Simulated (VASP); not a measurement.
Runs of VASP 6.6.1 on Te2Pt. The structure is that of space group P-3m1 (No. 164), or close to it. The cells are those of the table. 

```tsv
level	cell	k mesh	smearing	gap on the mesh (eV)	largest force (eV/Å)
PBE+D3(BJ)	a = 3.974, b = 3.974, c = 32.000 Å, angles 90.0, 90.0, 120.0°, 3 atoms	9 × 9 × 1	gaussian 0.02 eV	0.67	0.02
PBE+D3(BJ)	a = 3.974, b = 3.974, c = 32.000 Å, angles 90.0, 90.0, 120.0°, 3 atoms	15 × 15 × 1	gaussian 0.1 eV	(a)	0.02
revPBE+D3(BJ)	a = 3.974, b = 3.974, c = 23.133 Å, angles 90.0, 90.0, 120.0°, 3 atoms	9 × 9 × 1	gaussian 0.05 eV	0.70	0.03
PBE+D3(BJ)	a = 3.974, b = 3.974, c = 23.133 Å, angles 90.0, 90.0, 120.0°, 3 atoms	9 × 9 × 1	gaussian 0.05 eV	0.67	0.02
```

Alike in all rows: task single point; potentials or basis VASP PAW PBE potentials, release 64 (Pt, Te); no spin polarisation; cutoff (eV) 400.

Task: Estimate the missing entries.

Result: (a) 0.68.

Caveats: spin-orbit coupling is left out, which moves the levels of the heavy elements; the PAW data sets were made with another functional, which shifts forces and pressure a little (at least some runs).

A k mesh can miss the band edges, and the runs leave out spin-orbit coupling on Pt, Te.

Wall time of the runs with 3 atoms in the input: revPBE+D3(BJ) single point, 1.9 min; PBE+D3(BJ) single point (3 runs), 93 s to 4.2 min each. They ran on one MPI rank of Intel Xeon (Emerald Rapids) or Intel Xeon 8481C. Launch command: `mpirun -np 1 vasp_std > vasp.out`. This isn't a like-for-like benchmark. The hosts were shared, so the times are rough.
